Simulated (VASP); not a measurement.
# SrVO3 (Pm-3m) in VASP: further runs, part 2 of 3

VASP 6.6.1. Earlier steps stand in the parts before.

## Step 4: Relaxation of cell and atoms, PBEsol

This run uses another cell than the first one, of 12.77 Å³/atom.

INCAR

```
PREC = Accurate ; ENCUT = 600
EDIFF = 1E-7 ; ISMEAR = -1
SIGMA = 0.1 ; LREAL = False
LASPH = True ; NELM = 120
ALGO = Normal ; ISIF = 3
LWAVE = False ; LCHARG = False
GGA = PS ; IBRION = 2
NSW = 60 ; EDIFFG = -0.01
GGA_COMPAT = False ; NELMIN = 4
```

KPOINTS

```
regular mesh
0
Gamma
  5 5 5
```

POSCAR

```
SrVO3
1.0
    3.9971440000      0.0000000000      0.0000000000
    0.0000000000      3.9971440000      0.0000000000
    0.0000000000      0.0000000000      3.9971440000
O V Sr
3 1 1
Direct
    0.5000000000      0.5000000000      0.0000000000
    0.0000000000      0.5000000000      0.5000000000
    0.5000000000      0.0000000000      0.5000000000
    0.5000000000      0.5000000000      0.5000000000
    0.0000000000      0.0000000000      0.0000000000
```

Potentials or basis: VASP PAW PBE potentials, release 64 (O, V_sv, Sr_sv).

On the command line:

```
$ cat potpaw_PBE.64/O/POTCAR potpaw_PBE.64/V_sv/POTCAR potpaw_PBE.64/Sr_sv/POTCAR > POTCAR
$ mpirun -np 1 vasp_std > vasp.out
```

OUTCAR:

```text
PREC = Accurate
   ENCUT = 600
   EDIFF = 1E-7
   ISMEAR = -1
   LREAL = False
   LASPH = True
   NELM = 120
   ISIF = 3
   GGA = PS
   IBRION = 2
   NSW = 60
   EDIFFG = -0.01
   NELMIN = 4

 ion  position               nearest neighbor table
   1  0.500  0.500  0.000-   4 2.00   4 2.00   5 2.83   5 2.83   5 2.83   5 2.83
   2  0.000  0.500  0.500-   4 2.00   4 2.00   5 2.83   5 2.83   5 2.83   5 2.83
   3  0.500  0.000  0.500-   4 2.00   4 2.00   5 2.83   5 2.83   5 2.83   5 2.83
   4  0.500  0.500  0.500-   1 2.00   2 2.00   3 2.00   1 2.00   3 2.00   2 2.00   5 3.46   5 3.46
                             5 3.46   5 3.46   5 3.46   5 3.46   5 3.46   5 3.46
   5  0.000  0.000  0.000-   1 2.83   2 2.83   3 2.83   2 2.83   3 2.83   1 2.83   2 2.83   2 2.83
                             1 2.83   3 2.83   3 2.83   1 2.83   4 3.46   4 3.46   4 3.46   4 3.46

  LATTYP: Found a simple cubic cell.
 ALAT       =     3.9971440000

  Lattice vectors:

 A1 = (   3.9971440000,   0.0000000000,   0.0000000000)
 A2 = (   0.0000000000,   3.9971440000,   0.0000000000)
 A3 = (   0.0000000000,   0.0000000000,   3.9971440000)

Analysis of symmetry for initial positions (statically):
=====================================================================
 Subroutine PRICEL returns:
 Original cell was already a primitive cell.

 Routine SETGRP: Setting up the symmetry group for a
 simple cubic supercell.
[... 150 lines left out ...]

 number of electron      40.9999994 magnetization

 Free energy of the ion-electron system (eV)
  ---------------------------------------------------
  ext. energy  EPLUGINS =         0.00000000
  ---------------------------------------------------
  free energy    TOTEN  =       -40.79740272 eV

  energy without entropy =      -40.70307153  energy(sigma->0) =      -40.75023712

------------------------ aborting loop because EDIFF is reached ----------------------------------------

  FORCE on cell =-STRESS in cart. coord.  units (eV):
  Direction    XX          YY          ZZ          XY          YZ          ZX
  --------------------------------------------------------------------------------------
  -------------------------------------------------------------------------------------
  Total       -8.0497677     -8.0497677     -8.0497677     -0.0000000      0.0000000     -0.0000000
  in kB     -201.9503208   -201.9503208   -201.9503208     -0.0000000      0.0000000     -0.0000000
  external PRESSURE =    -201.9503208 kB  Pullay stress =       0.0000000 kB
[... 182 lines left out ...]
--------------------------------------- Ionic step        6  -------------------------------------------

 number of electron      41.0000006 magnetization

 Free energy of the ion-electron system (eV)
  ---------------------------------------------------
  ext. energy  EPLUGINS =         0.00000000
  ---------------------------------------------------
  free energy    TOTEN  =       -41.39208451 eV

  energy without entropy =      -41.31106279  energy(sigma->0) =      -41.35157365

 E-fermi :   6.3375     XC(G=0): -11.9490

 val. band max:        6.3085257805   @ k =   0.2000   0.2000   0.0000
 cond. band min:       6.5056799052   @ k =   0.2000   0.2000   0.2000
 fundamental gap:      0.1971541248
 Fermi energy:         6.3374647704

 k-point     1 :       0.0000    0.0000    0.0000
  band No.  band energies     occupation
      1     -59.2249      2.00000
      2     -33.1900      2.00000
      3     -33.1900      2.00000
      4     -33.1900      2.00000
      5     -28.0321      2.00000
      6     -13.4516      2.00000
[... 291 lines left out ...]
  FREE ENERGIE OF THE ION-ELECTRON SYSTEM (eV)
  ---------------------------------------------------
  free  energy   TOTEN  =       -41.3920845103 eV

  energy  without entropy=      -41.3110627855  energy(sigma->0) =      -41.35157365

 reached required accuracy - stopping structural energy minimisation
```

It took 2.6 min on 1 thread of Intel Xeon 8259CL, shared host; peak memory 0.2 GiB.

Results:

- Free energy: -41.3921 eV
- Relaxed volume: 11.12 Å³/atom
- Relaxed cell: a = 3.816 Å, b = 3.816 Å, c = 3.816 Å, α = 90.00°, β = 90.00°, γ = 90.00°
- Space group after relaxing (to 0.1 Å): Pm-3m (No. 221)
- Energy gained by relaxing: 118.9 meV/atom
- Ionic steps: 6
- Pressure after relaxing: 0.0 GPa
- Band gap on the k mesh: zero (an odd number of electrons rules out a gap without spin polarisation)

Step by step:
| step | energy change (eV) | largest force (eV/Å) | pressure (GPa) | volume (Å³) |
| --- | --- | --- | --- | --- |
| 1 | 0.0000 | 0.0000 | -20.20 | 63.86 |
| 2 | -0.1895 | 0.0000 | 26.10 | 50.11 |
| 3 | -0.5946 | 0.0000 | -0.37 | 55.68 |
| 4 | -0.5947 | 0.0000 | 0.19 | 55.52 |
| 5 | -0.5947 | 0.0000 | -0.16 | 55.62 |
| 6 | -0.5947 | 0.0000 | 0.00 | 55.58 |

Final structure:
```
O V Sr
1.0
     3.81621    0.00000    0.00000
     0.00000    3.81621    0.00000
     0.00000    0.00000    3.81621
O V Sr
3 1 1
Cartesian
  1.9081 1.9081 0.0000
  0.0000 1.9081 1.9081
  1.9081 0.0000 1.9081
  1.9081 1.9081 1.9081
  0.0000 0.0000 0.0000
```

Levels at points of the mesh, in eV from the Fermi level:
```tsv
k point	band 17	band 18	band 19	band 20	band 21	band 22	band 23	band 24
(0.00, 0.00, 0.00)	-3.30	-2.41	-2.41	-2.41	-0.99	-0.99	-0.99	1.38
```

Caveat: the PAW data sets were made with another functional, which shifts forces and pressure a little; an odd number of electrons without spin polarisation forces a metal; a magnetic or distorted state may lie lower; the run has no spin polarisation; semilocal functionals often make such compounds metallic where correlation or magnetic order opens a gap, which also shifts bond lengths. With open d or f shells a metallic result of PBEsol can be an artefact of self-interaction; +U or a hybrid may open a gap.

## Step 5: Single point, PBEsol

INCAR

```
SYSTEM = SrVO3
  ALGO = Normal
  EDIFF = 1E-6
  ENCUT = 600
  GGA = PS
  GGA_COMPAT = .FALSE.
  ISIF = 2
  ISMEAR = -1
  ISYM = 0
  LASPH = .TRUE.
  LCHARG = .FALSE.
  LREAL = .FALSE.
  LWAVE = .FALSE.
  NBANDS = 28
  NELM = 120
  PREC = Accurate
  SIGMA = 0.1
```

KPOINTS

```
k-points
0
G
  5 5 5
  0 0 0
```

POSCAR

```
SrVO3
1.0
    3.8122888363     -0.0000003136      0.0000001838
   -0.0000003136      3.8122661175     -0.0000052592
    0.0000001838     -0.0000052592      3.8123468484
O V Sr
3 1 1
Direct
    0.5002798513      0.5009046419      0.0010060826
    0.0002868093      0.5008663144      0.5010136195
    0.5002906609      0.0008988303      0.5010150161
    0.5002847475      0.5008863071      0.5010154377
    0.0002870828      0.0008900508      0.0010137112
```

On the command line:

```
$ cat potpaw_PBE.64/O/POTCAR potpaw_PBE.64/V_sv/POTCAR potpaw_PBE.64/Sr_sv/POTCAR > POTCAR
$ mpirun -np 1 vasp_std > vasp.out
```

Wall time 3.8 min (1 thread of Intel Xeon 8259CL, shared host); peak memory 0.26 GiB.

The run converged. Its results:

* Free energy: -41.3702 eV
* Pressure: 0.7 GPa
* Band gap on the k mesh: zero (an odd number of electrons rules out a gap without spin polarisation)

Levels at points of the mesh, in eV from the Fermi level:
```tsv
k point	band 16	band 17	band 18	band 19	band 20	band 21	band 22	band 23	band 24	band 25
(0.00, 0.00, 0.00)	-3.32	-3.32	-2.42	-2.42	-2.42	-0.99	-0.99	-0.99	1.39	1.39
```

Caveat: the PAW data sets were made with another functional, which shifts forces and pressure a little; an odd number of electrons without spin polarisation forces a metal; a magnetic or distorted state may lie lower; the run has no spin polarisation; semilocal functionals often make such compounds metallic where correlation or magnetic order opens a gap, which also shifts bond lengths. With open d or f shells a metallic result of PBEsol can be an artefact of self-interaction; +U or a hybrid may open a gap.

## Step 6: Single point, PBEsol, non-collinear spin, zero start, spin-orbit coupling

INCAR

```
SYSTEM = SrVO3
PREC = Accurate
ENCUT = 600
EDIFF = 1E-6
ISMEAR = -1
SIGMA = 0.1
LREAL = .False.
LASPH = .True.
NELM = 200
ALGO = Normal
ISIF = 2
LWAVE = .False.
LCHARG = .False.
MAGMOM = 0 0 0 0 0 0 0 0 0 0 0 0 0 0 0
LORBIT = 11
LSORBIT = .True.
GGA_COMPAT = .False.
LORBMOM = .True.
LMAXMIX = 4
GGA = PS
NBANDS = 56
```

KPOINTS

```
Automatic mesh
0
Gamma
  5 5 5
  0 0 0
```

POSCAR

```
SrVO3
1.0
    3.8123019753      0.0000000000      0.0000000000
    0.0000000000      3.8123019753      0.0000000000
    0.0000000000      0.0000000000      3.8123019753
O V Sr
3 1 1
Direct
    0.5000000000      0.5000000000      0.0000000000
    0.0000000000      0.5000000000      0.5000000000
    0.5000000000      0.0000000000      0.5000000000
    0.5000000000      0.5000000000      0.5000000000
    0.0000000000      0.0000000000      0.0000000000
```

Potentials or basis: VASP PAW PBE potentials, release 64 (O, V_sv, Sr_sv).

On the command line:

```
$ cat potpaw_PBE.64/O/POTCAR potpaw_PBE.64/V_sv/POTCAR potpaw_PBE.64/Sr_sv/POTCAR > POTCAR
$ mpirun -np 1 vasp_ncl > vasp.out
```

OUTCAR:

```text
SYSTEM = SrVO3
   PREC = Accurate
   ENCUT = 600
   EDIFF = 1E-6
   ISMEAR = -1
   LREAL = .False.
   LASPH = .True.
   NELM = 200
   ISIF = 2
   LORBIT = 11
   LSORBIT = .True.
   GGA = PS

 ion  position               nearest neighbor table
   1  0.500  0.500  0.000-   4 1.91   4 1.91   5 2.70   5 2.70   5 2.70   5 2.70
   2  0.000  0.500  0.500-   4 1.91   4 1.91   5 2.70   5 2.70   5 2.70   5 2.70
   3  0.500  0.000  0.500-   4 1.91   4 1.91   5 2.70   5 2.70   5 2.70   5 2.70
   4  0.500  0.500  0.500-   1 1.91   2 1.91   3 1.91   1 1.91   3 1.91   2 1.91   5 3.30   5 3.30
                             5 3.30   5 3.30   5 3.30   5 3.30   5 3.30   5 3.30
   5  0.000  0.000  0.000-   1 2.70   2 2.70   3 2.70   2 2.70   3 2.70   1 2.70   2 2.70   2 2.70
                             1 2.70   3 2.70   3 2.70   1 2.70   4 3.30   4 3.30   4 3.30   4 3.30

  LATTYP: Found a simple cubic cell.
 ALAT       =     3.8123019753

  Lattice vectors:

 A1 = (   3.8123019753,   0.0000000000,   0.0000000000)
 A2 = (   0.0000000000,   3.8123019753,   0.0000000000)
 A3 = (   0.0000000000,   0.0000000000,   3.8123019753)

Analysis of symmetry for initial positions (statically):
=====================================================================
 Subroutine PRICEL returns:
 Original cell was already a primitive cell.

 Routine SETGRP: Setting up the symmetry group for a
 simple cubic supercell.

 Subroutine GETGRP returns: Found 48 space group operations
 (whereof 48 operations were pure point group operations)
 out of a pool of 48 trial point group operations.

The static configuration has the point symmetry O_h .

Analysis of symmetry for dynamics (positions and initial velocities):
=====================================================================
 Subroutine PRICEL returns:
 Original cell was already a primitive cell.

 Routine SETGRP: Setting up the symmetry group for a
 simple cubic supercell.

 Subroutine GETGRP returns: Found 48 space group operations
 (whereof 48 operations were pure point group operations)
 out of a pool of 48 trial point group operations.

The dynamic configuration has the point symmetry O_h .

Analysis of structural, dynamic, and magnetic symmetry:
=====================================================================
 Subroutine PRICEL returns:
 Original cell was already a primitive cell.

 Routine SETGRP: Setting up the symmetry group for a
 simple cubic supercell.

 Subroutine GETGRP returns: Found 48 space group operations
 (whereof 48 operations were pure point group operations)
 out of a pool of 48 trial point group operations.

The overall configuration has the point symmetry O_h .

 Subroutine INISYM returns: Found 48 space group operations
 (whereof 48 operations are pure point group operations),
 and found     1 'primitive' translations

----------------------------------------------------------------------------------------

                                     Primitive cell

  volume of cell :      55.4066

  direct lattice vectors                    reciprocal lattice vectors
     3.812301975  0.000000000  0.000000000     0.262308707  0.000000000  0.000000000
     0.000000000  3.812301975  0.000000000     0.000000000  0.262308707  0.000000000
     0.000000000  0.000000000  3.812301975     0.000000000  0.000000000  0.262308707

  length of vectors
     3.812301975  3.812301975  3.812301975     0.262308707  0.262308707  0.262308707

  position of ions in fractional coordinates (direct lattice)
[... 702 lines left out ...]
      direct lattice vectors                 reciprocal lattice vectors
     3.812301975  0.000000000  0.000000000     0.262308707  0.000000000  0.000000000
     0.000000000  3.812301975  0.000000000     0.000000000  0.262308707  0.000000000
     0.000000000  0.000000000  3.812301975     0.000000000  0.000000000  0.262308707

 POSITION                                       TOTAL-FORCE (eV/Angst)
 -----------------------------------------------------------------------------------
      1.90615      1.90615      0.00000         0.000000      0.000000      0.000000
      0.00000      1.90615      1.90615         0.000000      0.000000      0.000000
      1.90615      0.00000      1.90615         0.000000      0.000000      0.000000
      1.90615      1.90615      1.90615         0.000000      0.000000      0.000000
      0.00000      0.00000      0.00000         0.000000      0.000000      0.000000
 -----------------------------------------------------------------------------------
    total drift:                                0.000000      0.000000      0.000000

  FREE ENERGIE OF THE ION-ELECTRON SYSTEM (eV)
  ---------------------------------------------------
  free  energy   TOTEN  =       -41.4661334119 eV

  energy  without entropy=      -41.3854765221  energy(sigma->0) =      -41.42580497

 orbital moment (x)

 # of ion     p       d       tot
 ----------------------------------------
  1         0.000   0.000   0.000
  2         0.000   0.000   0.000
  3         0.000   0.000   0.000
  4         0.000   0.000   0.000
  5         0.000   0.000   0.000
 ----------------------------------------
            0.000   0.000   0.000

 orbital moment (y)

 # of ion     p       d       tot
 ----------------------------------------
  1         0.000   0.000   0.000
  2         0.000   0.000   0.000
  3        -0.000   0.000  -0.000
  4         0.000   0.000   0.000
  5         0.000   0.000   0.000
 ----------------------------------------
           -0.000   0.000   0.000

 orbital moment (z)

 # of ion     p       d       tot
 ----------------------------------------
  1         0.000   0.000   0.000
  2         0.000   0.000   0.000
  3        -0.000   0.000  -0.000
  4         0.000   0.000   0.000
  5         0.000   0.000   0.000
 ----------------------------------------
            0.000   0.000   0.000

 Spin-Orbit-Coupling matrix elements

 Ion:    1  E_soc:     -0.0002425
 l=   1
     0.0000000    -0.0000411    -0.0000391
    -0.0000411     0.0000000    -0.0000411
    -0.0000391    -0.0000411     0.0000000
 l=   2
     0.0000000     0.0000000     0.0000000     0.0000000     0.0000000
     0.0000000     0.0000000     0.0000000     0.0000000     0.0000000
     0.0000000     0.0000000     0.0000000     0.0000000     0.0000000
     0.0000000     0.0000000     0.0000000     0.0000000     0.0000000
     0.0000000     0.0000000     0.0000000     0.0000000     0.0000000
 l=   3
     0.0000000     0.0000000     0.0000000     0.0000000     0.0000000     0.0000000     0.0000000
     0.0000000     0.0000000     0.0000000     0.0000000     0.0000000     0.0000000     0.0000000
     0.0000000     0.0000000     0.0000000     0.0000000     0.0000000     0.0000000     0.0000000
     0.0000000     0.0000000     0.0000000     0.0000000     0.0000000     0.0000000     0.0000000
[... 69 lines left out ...]
 l=   2
     0.0000000    -0.0000054     0.0000000    -0.0000054    -0.0000162
    -0.0000054     0.0000000    -0.0000122    -0.0000054    -0.0000041
     0.0000000    -0.0000122     0.0000000    -0.0000122     0.0000000
    -0.0000054    -0.0000054    -0.0000122     0.0000000    -0.0000041
    -0.0000162    -0.0000041     0.0000000    -0.0000041     0.0000000
 l=   3
     0.0000000     0.0000000     0.0000000     0.0000000     0.0000000     0.0000000     0.0000000
     0.0000000     0.0000000     0.0000000     0.0000000     0.0000000     0.0000000     0.0000000
     0.0000000     0.0000000     0.0000000     0.0000000     0.0000000     0.0000000     0.0000000
     0.0000000     0.0000000     0.0000000     0.0000000     0.0000000     0.0000000     0.0000000
     0.0000000     0.0000000     0.0000000     0.0000000     0.0000000     0.0000000     0.0000000
     0.0000000     0.0000000     0.0000000     0.0000000     0.0000000     0.0000000     0.0000000
     0.0000000     0.0000000     0.0000000     0.0000000     0.0000000     0.0000000     0.0000000

 total charge

# of ion       s       p       d       tot
------------------------------------------
    1        1.556   3.476   0.000   5.032
    2        1.556   3.476   0.000   5.032
    3        1.556   3.476   0.000   5.032
    4        2.297   6.375   2.998  11.671
    5        1.999   5.792   0.233   8.024
--------------------------------------------------
tot          8.965  22.596   3.232  34.792

 magnetization (x)

# of ion       s       p       d       tot
------------------------------------------
    1       -0.000   0.000   0.000   0.000
    2        0.000  -0.000   0.000  -0.000
    3       -0.000  -0.000   0.000  -0.000
    4        0.000   0.000  -0.000  -0.000
    5        0.000  -0.000  -0.000  -0.000
--------------------------------------------------
tot         -0.000  -0.000  -0.000  -0.000

 magnetization (y)

# of ion       s       p       d       tot
------------------------------------------
    1        0.000   0.000   0.000   0.000
    2       -0.000   0.000   0.000   0.000
    3       -0.000   0.000   0.000   0.000
    4        0.000   0.000  -0.000   0.000
    5        0.000  -0.000   0.000  -0.000
--------------------------------------------------
tot         -0.000   0.000  -0.000   0.000

 magnetization (z)

# of ion       s       p       d       tot
------------------------------------------
    1       -0.000   0.000   0.000   0.000
    2        0.000  -0.000   0.000  -0.000
    3        0.000   0.000   0.000   0.000
    4        0.000   0.000   0.000   0.000
    5        0.000  -0.000  -0.000   0.000
--------------------------------------------------
tot          0.000   0.000   0.000   0.000
```

It took 3.2 min on 1 thread of Intel Xeon 8259CL, shared host; peak memory 0.31 GiB.

What came out:

| Item | Value |
| --- | --- |
| Free energy | -41.4661 eV |
| Pressure | 0.8 GPa |
| Net moment | 0.00 μB per cell |
| Valence electrons inside the program's atomic spheres | O 5.03; V 11.67; Sr 8.02 |

Moments on the atoms (μB; x, y, z):
```
O   0.00 0.00 0.00
O   0.00 0.00 0.00
O   0.00 0.00 0.00
V   0.00 0.00 0.00
Sr  0.00 0.00 0.00
```

Caveat: the PAW data sets were made with another functional, which shifts forces and pressure a little.

(Part 2 of 3 ends here.)

The gap in the log of VASP goes by the Fermi energy; the results here count the filled bands.